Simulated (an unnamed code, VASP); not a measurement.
BaSrYNbO6: VASP beside the unnamed code

```
Ba Sr Y Nb O
1.0
     5.97830    0.00000    0.00000
    -0.02382    5.98349    0.00000
    -0.03039   -0.03588    8.45754
Ba Sr Y Nb O
2 2 2 2 12
Direct
  0.99518 0.98538 0.75020
  0.00482 0.01462 0.24980
  0.50090 0.47679 0.74911
  0.49910 0.52321 0.25089
  0.50000 0.00000 0.00000
  0.00000 0.50000 0.50000
  0.00000 0.50000 0.00000
  0.50000 0.00000 0.50000
  0.20989 0.76112 0.02274
  0.29874 0.26764 0.46027
  0.79011 0.23888 0.97726
  0.70126 0.73236 0.53973
  0.26260 0.29373 0.04064
  0.23679 0.79238 0.48171
  0.73740 0.70627 0.95936
  0.76321 0.20762 0.51829
  0.45010 0.03599 0.73480
  0.06646 0.48969 0.76531
  0.54990 0.96401 0.26520
  0.93354 0.51031 0.23469
```

Alike in both runs: task electric field gradients; functional r2SCAN; k mesh 4 × 4 × 3; occupations fermi-dirac, width 0.02 eV; no spin polarisation.

```csv
,VASP,unnamed code
version,VASP 6.6.1,unnamed code
potentials or method,"VASP PAW PBE potentials, release 64 (Ba_sv, Sr_sv, Y_sv, Nb_sv, O)","plane-wave PAW, scalar-relativistic"
plane-wave cutoff (eV),520,500
valence electrons in the cell,160,160
```

```tsv
	VASP	unnamed code	unnamed code less VASP
gap on the k mesh at the Fermi level (eV)	3.60	3.60	+0.001
pressure (GPa)	-4.3	-4.9	-0.53
traceless stress, the component that is largest in VASP (GPa)	0.41	0.46	+0.051
rms of the force components (eV/Å)	0.076	0.071	-0.0052
size of Vzz on the site where it differs most (V/Å²)	34.8	32.6	-2.17
```

VASP's potentials were made for PBE, not for r2SCAN. Atom by atom the forces differ by 0.020 eV/Å (rms over components). With one functional, cell and mesh, what is left measures potentials, basis and numerics.

Neither program's run includes spin-orbit coupling.

Time and hardware:

- unnamed code: 68 s of wall time on 2 threads of an Arm Neoverse V2, started by `dft run input.yaml --threads 2 --pin off --max-ram 5120MiB --backend cpu --events-out ev --progress --plain --runs-dir out`.

Each run was timed once on a host shared with other jobs, which can slow it. A run may also have computed things that aren't shown. The unnamed code was a development build.
